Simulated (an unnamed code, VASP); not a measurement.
# Two plane-wave programs on In3PN2

```
In P N
1.0
     3.55761   -5.31530   -0.86832
     3.55761    5.31530   -0.86832
    -1.01766    0.00000    3.22279
In P N
3 1 2
Direct
  0.00000 0.50000 0.50000
  0.50000 0.00000 0.50000
  0.50000 0.50000 0.50000
  0.00000 0.00000 0.00000
  0.64197 0.35803 0.00000
  0.35803 0.64197 0.00000
```

Change from the starting cell: species swapped into the YB2Ir3 type (C2/m, No. 12).

Alike in both runs: functional PBE; k mesh 2 × 2 × 3; occupations gaussian, width 0.15 eV; no spin polarisation.

The unnamed code relaxed the structure, and its values are those at the end. VASP's run is a single point on that final structure, the one shown.

```csv
,VASP,unnamed code
version,VASP 6.6.1,unnamed code
potentials or method,"VASP PAW PBE potentials, release 64 (In_d, P, N)","scalar-relativistic, plane waves, PAW"
plane-wave cutoff (eV),600,420
valence electrons in the cell,54,54
```

The unnamed code gave:

* gap on the k mesh at the Fermi level (eV): 0.81
* least direct gap on the mesh (eV): 1.36
* pressure (GPa): 0.3
* rms of the force components (eV/Å): 0.010

Q: What did VASP give for the same quantities?

A: gap on the k mesh at the Fermi level (eV): 0.81; least direct gap on the mesh (eV): 1.36; pressure (GPa): 0.4; rms of the force components (eV/Å): 0.010.

The k mesh is coarse, so the values compare programs but aren't converged.

Run times:

- unnamed code: 137 s of wall time on 1 thread of an Intel Xeon at 2.5 GHz (Skylake/Cascade Lake), started by `dft run input.yaml --threads 1 --pin off --max-ram 2560MiB --backend cpu --events-out ev --progress --plain --runs-dir out`.

Each time is that of a single run on a shared host, so it is rough. The unnamed code's time covers its whole relaxation, of 17 steps. The unnamed code was a development build. These times show the scale of the cost.
